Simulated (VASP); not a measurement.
Set up this calculation in VASP 6.6.1, as the native input.

```
Task                   : single point
Functional             : PBEsol
Potentials or basis    : VASP PAW PBE potentials, release 64 (Zn, Se)
Cutoff                 : 520 eV
k mesh                 : 5 × 5 × 5
Occupations            : gaussian, width 0.01 eV
Spin                   : no spin polarisation
Dipole correction      : no
Further INCAR settings : ALGO = Normal; EDIFF = 1e-06; NBANDS = 16
```

The structure of ZnSe (Stilleite) lies in POSCAR:

```
ZnSe
1.0
    0.0000000000      2.8338000000      2.8338000000
    2.8338000000      0.0000000000      2.8338000000
    2.8338000000      2.8338000000      0.0000000000
Zn Se
1 1
Direct
   -0.0352883055     -0.0352883055      0.0352883055
    0.2500000000      0.2500000000      0.2500000000
```

One way to write it, as run:

INCAR

```
SYSTEM = ZnSe
PREC     = Accurate       ! precision mode
ENCUT    = 520            ! plane-wave cutoff, eV
EDIFF    = 1E-6           ! SCF threshold, eV
ISMEAR   = 0              ! smearing method
SIGMA    = 0.01           ! smearing width, eV
LREAL    = .False.        ! projectors in reciprocal space
LASPH    = .True.         ! aspherical terms in the spheres
NELM     = 100            ! most SCF steps
ALGO     = Normal         ! electronic algorithm
ISIF     = 2              ! what is computed and relaxed
LWAVE    = .False.        ! write WAVECAR
LCHARG   = .True.         ! write CHGCAR
GGA      = PS             ! functional
LELF     = .True.         ! ELF
LVHAR    = .True.       
NBANDS   = 16             ! bands
```

KPOINTS

```
regular mesh
0
Gamma
  5 5 5
  0 0 0
```

Potentials or basis: VASP PAW PBE potentials, release 64 (Zn, Se).

Run with:

```console
$ cat potpaw_PBE.64/Zn/POTCAR potpaw_PBE.64/Se/POTCAR > POTCAR
$ mpirun -np 1 vasp_std > vasp.out
```

It gave:

The pressure is 0.3 GPa. The largest force is 1.071 eV/Å. The band gap on the k mesh is 1.03 eV, direct.

Caveat: the PAW data sets were made with another functional, which shifts forces and pressure a little.

Run time: 19 s on 1 thread of Intel Xeon 6975P-C (shared host), peak memory 0.18 GiB.
